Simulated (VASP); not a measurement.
Si3N4:

```
Si N
1.0
     7.59500    0.00000    0.00000
    -3.79750    6.57746    0.00000
     0.00000    0.00000    2.90230
Si N
6 8
Direct
  0.76870 0.17440 0.25000
  0.59430 0.76870 0.75000
  0.82560 0.59430 0.25000
  0.23130 0.82560 0.75000
  0.40570 0.23130 0.25000
  0.17440 0.40570 0.75000
  0.02970 0.32950 0.26500
  0.70020 0.02970 0.76500
  0.67050 0.70020 0.26500
  0.97030 0.67050 0.76500
  0.29980 0.97030 0.26500
  0.32950 0.29980 0.76500
  0.33333 0.66667 0.23440
  0.66667 0.33333 0.73440
```

* Program: VASP 6.6.1
* Task: relaxation of the atoms
* Functional: PBE
* Potentials or basis: VASP PAW PBE potentials, release 64 (Si, N)
* Cutoff: 520 eV
* k mesh: 4 × 4 × 10
* Occupations: fermi-dirac, width 0.02 eV
* Spin: no spin polarisation

At the start: pressure -2.4 GPa; volume 10.36 Å³/atom.

Problem. How do energy, volume and symmetry change on relaxing?

Solution. Over 42 steps the energy falls by 715.4 meV/atom at a fixed cell; space group P6_3/m (No. 176, to 0.1 Å) before and after.

Step by step:
```
step  energy change (eV)  largest force (eV/Å)  pressure (GPa)
   1              0.0000                2.4735           -2.39
   3             -0.8629                2.2159           -5.67
   5             -2.6159                4.3102           -6.74
   7             -3.4637                4.2702           -3.19
   9             -3.6216                5.2352           -0.21
  11             -6.8685                2.8249           -0.89
  13             -8.1089                1.5494           -0.58
  15             -8.2771                1.3692           -0.15
  17             -9.1964                1.3492            2.37
  19             -9.2627                1.4863            2.72
  21             -9.4764                0.9056            3.07
  23             -9.7588                1.2049            4.84
  25             -9.9726                0.4592            6.06
  27            -10.0028                0.2179            6.40
  29            -10.0090                0.1106            6.47
  31            -10.0109                0.0660            6.45
  33            -10.0128                0.0511            6.40
  35            -10.0135                0.0489            6.36
  37            -10.0146                0.0609            6.28
  39            -10.0155                0.0458            6.20
  41            -10.0158                0.0301            6.15
  42            -10.0159                0.0178            6.14
```

Final structure:
```
Si N
1.0
     7.59500    0.00000    0.00000
    -3.79750    6.57746    0.00000
     0.00000    0.00000    2.90230
Si N
6 8
Direct
  0.76720 0.17336 0.32546
  0.59385 0.76720 0.82546
  0.82664 0.59385 0.32546
  0.23280 0.82664 0.82546
  0.40615 0.23280 0.32546
  0.17336 0.40615 0.82546
  0.02924 0.32956 0.32549
  0.69968 0.02924 0.82549
  0.67044 0.69968 0.32549
  0.97076 0.67044 0.82549
  0.30032 0.97076 0.32549
  0.32956 0.30032 0.82549
  0.33333 0.66667 0.82655
  0.66667 0.33333 0.32655
```

The PBE relaxation behind this (14 atoms in its input) took 26 min (wall time) on 4 MPI ranks of virtual AMD Turin. Launch command: `mpirun -np 4 vasp_std > vasp.out`. The host was shared with other jobs.
